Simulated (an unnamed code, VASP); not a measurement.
Two plane-wave programs on Ga3F2

```xyz
5
Lattice="1.5130 0.8735 9.9452 -1.5130 0.8735 9.9452 0.0000 -1.7471 9.9452" Properties=species:S:1:pos:R:3 pbc="T T T"
Ga    0.0000    0.0000    0.0000
Ga    0.0000    0.0000    6.2549
Ga    0.0000    0.0000   23.5807
F     0.0000    0.0000   11.9130
F     0.0000    0.0000   17.9226
```

Alike in both runs: functional PBE; k mesh 6 × 6 × 6; occupations gaussian, width 0.1 eV; no spin polarisation.

The unnamed code relaxed the structure, and its values are those at the end. VASP's run is a single point on that final structure, the one shown.

```csv
,VASP,unnamed code
version,VASP 6.6.1,unnamed code
potentials or method,"VASP PAW PBE potentials, release 64 (Ga_d, F)","scalar-relativistic, plane waves, PAW"
plane-wave cutoff (eV),520,420
valence electrons in the cell,53,53
```

VASP gave:

```
gap on the k mesh at the Fermi level (eV) : none
pressure (GPa)                            : 0.0
rms of the force components (eV/Å)        : 0.016
```

What did the unnamed code give for the same quantities?

gap on the k mesh at the Fermi level (eV): none; pressure (GPa): 0.1; rms of the force components (eV/Å): 0.008.

A gap of «none» marks a metal or a gap that the smearing closes.

The k mesh is coarse, so the values compare programs but aren't converged.

Cost of the runs:

|  | unnamed code | VASP |
| --- | --- | --- |
| wall time | 44 s | not given |
| run on | 1 thread | 1 core |
| processor | Intel Xeon 6975P-C (Granite Rapids) | Intel Xeon Platinum 8488C (Sapphire Rapids) |
| launch command | `dft run input.yaml --threads 1 --pin off --max-ram 2560MiB --backend cpu --events-out ev --progress --plain --runs-dir out` | `mpirun -np 1 vasp_std > vasp.out` |

Each time is that of a single run on a host shared with other jobs, which can slow it. The unnamed code's time covers its whole relaxation, of 16 steps. The unnamed code was a development build.
